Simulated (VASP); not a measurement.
## PbO2: single point with PBE+D3(BJ)

The system is PbO2.

```
CELL_PARAMETERS angstrom
2.56538 -1.48114 -0.00040
2.56538 1.48114 -0.00040
-1.69223 0.00000 4.71820
ATOMIC_POSITIONS crystal
Pb 0.00000 0.00000 0.00000
O 0.73597 0.73597 0.21012
O 0.26403 0.26403 0.78988
```

* Program: VASP 6.6.1
* Task: single point
* Functional: PBE
* Dispersion: D3(BJ)
* Potentials or basis: VASP PAW PBE potentials, release 64 (Pb_d, O)
* Cutoff: 520 eV
* k mesh: 8 × 8 × 4
* Occupations: gaussian, width 0.1 eV
* Spin: no spin polarisation
* Dipole correction: no
* Further INCAR settings: ALGO = Normal; EDIFF = 1e-06; NBANDS = 20

```json
{
  "Pressure": "93.6 GPa",
  "Largest force": "6.005 eV/Å",
  "Band gap on the k mesh": "2.57 eV (least direct gap 2.62 eV)",
  "Dispersion energy per atom": "-0.249 eV"
}
```

Forces on the atoms (eV/Å):
```
Pb   0.000  0.000  0.000
O    0.005  0.000  6.005
O   -0.005  0.000 -6.005
```

Stress tensor (GPa, compression positive):
```
114.94   0.00  -0.02
  0.00 115.00   0.00
 -0.02   0.00  50.89
```

Levels at points of the mesh, in eV from the valence-band top:
```tsv
k point	band 11	band 12	band 13	band 14	band 15	band 16
(0.00, 0.00, 0.00)	-1.44	-0.05	-0.04	2.57	6.55	12.09
(0.50, 0.00, 0.00)	-2.69	-0.70	-0.14	6.36	8.38	11.38
(0.50, 0.50, 0.00)	-2.42	-0.15	-0.01	5.90	7.49	12.22
(0.00, 0.00, 0.50)	-2.27	0.00	0.00	3.92	6.60	11.13
(0.50, 0.00, 0.50)	-2.41	-0.16	-0.01	5.90	7.49	12.25
(0.50, 0.50, 0.50)	-2.68	-0.70	-0.14	6.36	8.38	11.35
```

It took 65 s on 1 thread of Intel Xeon 8259CL, on a shared host, peak memory 0.21 GiB.

Caveat: the cell stands under pressure; spin-orbit coupling is left out, which moves the levels of the heavy elements; forces of over 1 eV/Å act on the atoms, so gaps and moduli don't describe the material at rest. A k mesh can miss the band edges.
